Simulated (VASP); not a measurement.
# HoHgF4 (P4/mmm) in VASP: further runs, part 2 of 2

VASP 6.6.1.

### Step 4. Single point, PBE

This run uses another cell than the first one, of 13.88 Å³/atom.

INCAR

```
PREC = Accurate
ENCUT = 600
EDIFF = 1E-6
ISMEAR = 0
SIGMA = 0.1
LREAL = F
LASPH = T
NELM = 200
ALGO = Normal
ISIF = 2
LWAVE = F
LCHARG = F
GGA = PE
NBANDS = 34
GGA_COMPAT = F
LMAXMIX = 6
```

KPOINTS

```
regular mesh
0
Gamma
  6 6 2
```

POSCAR

```
HoHgF4
1.0
    3.3140461803      0.0000000000      0.0000000000
    0.0000000000      3.3140461803      0.0000000000
    0.0000000000      0.0000000000      7.5812621039
Ho Hg F
1 1 4
Direct
    0.0000000000      0.0000000000      0.0000000000
    0.5000000000      0.5000000000      0.5000000000
    0.0000000000      0.0000000000      0.7172995971
    0.5000000000      0.5000000000      0.1404431960
    0.5000000000      0.5000000000      0.8595568040
    0.0000000000      0.0000000000      0.2827004029
```

Command:

```bash
cat potpaw_PBE.64/Ho_3/POTCAR potpaw_PBE.64/Hg/POTCAR potpaw_PBE.64/F/POTCAR > POTCAR
mpirun -np 1 vasp_std > vasp.out
```

Run time: 78 s. Hardware: 1 thread of Intel Xeon Platinum 8488C (Sapphire Rapids), shared host; peak memory 0.25 GiB.

Results (log left out):

```yaml
Free_energy: -26.8314 eV
Pressure: -0.2 GPa
Largest_force: 0.203 eV/Å
Band_gap_on_the_k_mesh: zero (an odd number of electrons rules out a gap without spin polarisation)
```

Forces in eV/Å, atoms in the order of the input:
```
Ho   0.000  0.000  0.000
Hg   0.000  0.000  0.000
F    0.000  0.000 -0.203
F    0.000  0.000 -0.023
F    0.000  0.000  0.023
F    0.000  0.000  0.203
```

Stress tensor (GPa, compression positive):
```
-0.55  0.00  0.00
 0.00 -0.55  0.00
 0.00  0.00  0.63
```

Levels at points of the mesh, in eV from the Fermi level:
| k point | band 21 | band 22 | band 23 | band 24 | band 25 | band 26 | band 27 | band 28 |
| --- | --- | --- | --- | --- | --- | --- | --- | --- |
| (0.00, 0.00, 0.00) | -2.74 | -2.74 | -2.46 | -2.46 | -1.63 | -0.11 | 2.34 | 5.33 |
| (0.50, 0.00, 0.00) | -3.04 | -2.72 | -2.69 | -2.66 | 0.45 | 2.26 | 3.65 | 3.77 |
| (0.50, 0.50, 0.00) | -3.10 | -3.01 | -2.43 | -2.43 | 1.68 | 4.29 | 5.21 | 5.21 |
| (0.00, 0.00, 0.50) | -2.64 | -2.64 | -2.52 | -2.52 | -0.71 | -0.12 | 2.03 | 5.33 |
| (0.50, 0.00, 0.50) | -3.31 | -2.87 | -2.85 | -2.51 | 0.43 | 2.33 | 3.86 | 3.95 |
| (0.50, 0.50, 0.50) | -2.85 | -2.83 | -2.58 | -2.58 | 1.94 | 4.07 | 4.68 | 4.68 |

Caveat: the k points lie up to 0.41 Å⁻¹ apart, too coarse for converged energies and pressures of a metal; spin-orbit coupling is left out, which moves the levels of the heavy elements; the 4f electrons are frozen in the core, so they carry no moment and show no levels; an odd number of electrons without spin polarisation forces a metal; a magnetic or distorted state may lie lower; the run has no spin polarisation.

### Step 5. Relaxation of cell and atoms, PBE

This run uses another cell than the first one, of 14.62 Å³/atom.

INCAR

```
ALGO = Normal
EDIFF = 1E-7
EDIFFG = -0.04
ENCUT = 600
GGA = PE
GGA_COMPAT = F
IBRION = 2
ISIF = 3
ISMEAR = 0
LASPH = T
LCHARG = F
LMAXMIX = 6
LREAL = F
LWAVE = F
NELM = 200
NELMIN = 4
NSW = 90
PREC = Accurate
SIGMA = 0.1
```

KPOINTS

```
k-points
0
Gamma
  4 4 4
```

POSCAR

```
HoHgF4
1.0
    3.7411527600      0.0000000000      0.0000000000
    0.0000000000      3.7411527600      0.0000000000
    0.0000000000      0.0000000000      6.2687348900
Ho Hg F
1 1 4
Direct
    0.0000000000      0.0000000000      0.0000000000
    0.5000000000      0.5000000000      0.5000000000
    0.0000000000      0.0000000000      0.5993260100
    0.5000000000      0.5000000000      0.0993470000
    0.5000000000      0.5000000000      0.9006530000
    0.0000000000      0.0000000000      0.4006739900
```

Command:

```bash
cat potpaw_PBE.64/Ho_3/POTCAR potpaw_PBE.64/Hg/POTCAR potpaw_PBE.64/F/POTCAR > POTCAR
mpirun -np 1 vasp_std > vasp.out
```

Wall time 21 min (1 thread of Intel Xeon Platinum 8488C (Sapphire Rapids), shared host); peak memory 0.24 GiB.

Results (log left out):

| Item | Value |
| --- | --- |
| Free energy | -26.8710 eV |
| Relaxed volume | 13.46 Å³/atom |
| Relaxed cell | a = 3.283 Å, b = 3.283 Å, c = 7.494 Å, α = 90.00°, β = 90.00°, γ = 90.00° |
| Space group after relaxing (to 0.1 Å) | P4/mmm (No. 123) |
| Energy gained by relaxing | 3634.8 meV/atom |
| Ionic steps | 27 |
| Pressure after relaxing | 0.0 GPa |
| Largest force after relaxing | 0.025 eV/Å |
| Band gap on the k mesh | zero (an odd number of electrons rules out a gap without spin polarisation) |

Forces on the atoms (eV/Å):
```
Ho   0.000  0.000  0.000
Hg   0.000  0.000  0.000
F    0.000  0.000  0.025
F    0.000  0.000  0.015
F    0.000  0.000 -0.015
F    0.000  0.000 -0.025
```

The path:
```tsv
step	energy change (eV)	largest force (eV/Å)	pressure (GPa)	volume (Å³)
1	0.0000	26.6607	52.92	87.74
2	-14.4478	1.2442	-11.10	156.82
3	-15.6180	1.0325	-10.87	148.97
4	-16.1660	1.4312	-10.56	143.68
5	-17.8170	1.5357	-8.89	124.20
6	-19.7957	1.7896	-7.57	105.37
7	-20.2808	2.3859	-4.67	96.41
8	-20.2862	2.1263	-5.38	97.71
9	-20.2890	2.2230	-5.12	97.18
10	-20.8471	1.2791	-0.08	91.57
11	-20.9342	0.9623	4.23	88.45
12	-21.2551	0.6474	2.73	87.45
13	-21.5935	0.9187	3.09	84.88
14	-21.6082	1.3181	3.98	83.89
15	-21.7392	0.4323	-3.67	86.25
16	-21.7612	0.1457	-1.63	85.58
17	-21.7728	0.1875	-1.21	84.61
18	-21.7861	0.2710	-0.27	82.93
19	-21.7808	0.4395	2.02	79.62
20	-21.7894	0.3366	0.52	81.68
21	-21.7990	0.2322	0.24	81.21
22	-21.8044	0.0727	-0.01	80.58
23	-21.8065	0.1009	0.23	80.52
24	-21.8067	0.1558	0.34	80.49
25	-21.8081	0.1008	0.14	80.63
26	-21.8086	0.0435	-0.10	80.83
27	-21.8088	0.0254	-0.04	80.79
```

Final structure:
```
Ho Hg F
1.0
     3.28328    0.00000    0.00000
     0.00000    3.28328    0.00000
     0.00000    0.00000    7.49430
Ho Hg F
1 1 4
Direct
  0.00000 0.00000 0.00000
  0.50000 0.50000 0.50000
  0.00000 0.00000 0.70823
  0.50000 0.50000 0.14139
  0.50000 0.50000 0.85861
  0.00000 0.00000 0.29177
```

Levels at points of the mesh, in eV from the Fermi level:
```tsv
k point	band 22	band 23	band 24	band 25	band 26	band 27
(0.00, 0.00, 0.00)	-2.94	-2.58	-2.58	-1.55	-0.27	2.38
(0.50, 0.00, 0.00)	-2.84	-2.82	-2.76	0.67	2.18	3.57
(0.50, 0.50, 0.00)	-3.16	-2.55	-2.55	1.74	4.36	5.12
(0.00, 0.00, 0.50)	-2.84	-2.63	-2.63	-0.66	-0.27	2.03
(0.50, 0.00, 0.50)	-3.00	-2.91	-2.64	0.64	2.25	3.66
(0.50, 0.50, 0.50)	-2.98	-2.68	-2.68	2.02	4.12	4.72
```

Caveat: the k points lie up to 0.48 Å⁻¹ apart in the final cell, too coarse for converged energies and pressures of a metal; the standard files for N, O and F lose accuracy on very short bonds; a cell axis changed by over 15 % at a fixed basis, so the end point is rough; spin-orbit coupling is left out, which moves the levels of the heavy elements; the 4f electrons are frozen in the core, so they carry no moment and show no levels; an odd number of electrons without spin polarisation forces a metal; a magnetic or distorted state may lie lower; the run has no spin polarisation.

### Step 6. Summary

```tsv
task	cell	k mesh	gap on the mesh (eV)	pressure (GPa)	largest force (eV/Å)
single point	a = 3.303, b = 3.303, c = 7.511 Å, 6 atoms, atomic positions A	4 × 4 × 4	none	0.1	0.17
single point	a = 3.741, b = 3.741, c = 6.269 Å, 6 atoms, atomic positions B	4 × 4 × 4	none	52.9	26.66
single point	a = 3.314, b = 3.314, c = 7.581 Å, 6 atoms, atomic positions C	6 × 6 × 2	none	-0.2	0.20
relaxation of cell and atoms	relaxed from a = 3.741, b = 3.741, c = 6.269 Å, 6 atoms, atomic positions B	4 × 4 × 4	none	0.0	0.03
```

Alike in all rows: level PBE; potentials or basis VASP PAW PBE potentials, release 64 (Ho_3, Hg, F), 4f in core; no spin polarisation; cutoff (eV) 600; smearing gaussian 0.1 eV.

Caveats: all runs use coarse meshes; spin-orbit coupling is left out, which moves the levels of the heavy elements; the 4f electrons are frozen in the core, so they carry no moment and show no levels; an odd number of electrons without spin polarisation forces a metal; a magnetic or distorted state may lie lower; the run has no spin polarisation; the standard files for N, O and F lose accuracy on very short bonds (at least some runs); a cell axis changed by over 15 % at a fixed basis, so the end point is rough (at least some runs).

Absolute energies hang on the potentials; compare differences alone.
